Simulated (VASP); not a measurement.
A run of VASP 6.6.1 is set up as follows.

File POSCAR:

```
NaTi
1.0
    3.2466640000      0.0000000000      0.0000000000
    0.0000000000      3.2466640000      0.0000000000
    0.0000000000      0.0000000000      3.2466640000
Na Ti
1 1
Direct
    0.0000000000      0.0000000000      0.0000000000
    0.5000000000      0.5000000000      0.5000000000
```

File INCAR.step1:

```
ALGO     = Normal         # electronic algorithm
EDIFF    = 1E-5           # SCF threshold, eV
ENCUT    = 550            # plane-wave cutoff, eV
GGA      = PE             # functional
GGA_COMPAT= F            
ISMEAR   = 0              # smearing method
ISYM     = 0            
LASPH    = T              # aspherical terms in the spheres
LCHARG   = F              # write CHGCAR
LREAL    = F              # projectors in reciprocal space
LWAVE    = T              # write WAVECAR
NBANDS   = 16             # bands
NELM     = 120            # most SCF steps
PREC     = Accurate       # precision mode
SIGMA    = 0.0253         # smearing width, eV
```

The input INCAR.step2:

```
ALGO     = Normal         # electronic algorithm
EDIFF    = 1E-6           # SCF threshold, eV
ENCUT    = 550            # plane-wave cutoff, eV
GGA_COMPAT= F            
ISIF     = 2              # what is computed and relaxed
ISMEAR   = 0              # smearing method
ISTART   = 1            
ISYM     = 0            
LASPH    = T              # aspherical terms in the spheres
LCHARG   = F              # write CHGCAR
LMIXTAU  = T            
LREAL    = F              # projectors in reciprocal space
LWAVE    = F              # write WAVECAR
METAGGA  = R2SCAN         # meta-GGA
NBANDS   = 16             # bands
NELM     = 120            # most SCF steps
PREC     = Accurate       # precision mode
SIGMA    = 0.0253         # smearing width, eV
```

File KPOINTS:

```
k-points
0
Gamma
  6 6 6
```

Potentials or basis: VASP PAW PBE potentials, release 64 (Na_pv, Ti_sv).

Launch:

```bash
$ cat potpaw_PBE.64/Na_pv/POTCAR potpaw_PBE.64/Ti_sv/POTCAR > POTCAR
$ cp INCAR.step1 INCAR
$ mpirun -np 1 vasp_std > vasp.out
$ cp INCAR.step2 INCAR
$ mpirun -np 1 vasp_std > vasp.out
```

Question: What does it give for the band gap on the k mesh?

Answer: Zero (an odd number of electrons rules out a gap without spin polarisation).

Question: Estimate the pressure.

Answer: 14.7 GPa.

Caveat: the cell stands under pressure; the PAW data sets were made with another functional, which shifts forces and pressure a little.

Run time: the r2SCAN single point behind this (2 atoms in its input) took 4.4 min (wall time) on one MPI rank of Intel Xeon (Emerald Rapids). The host was shared with other jobs.
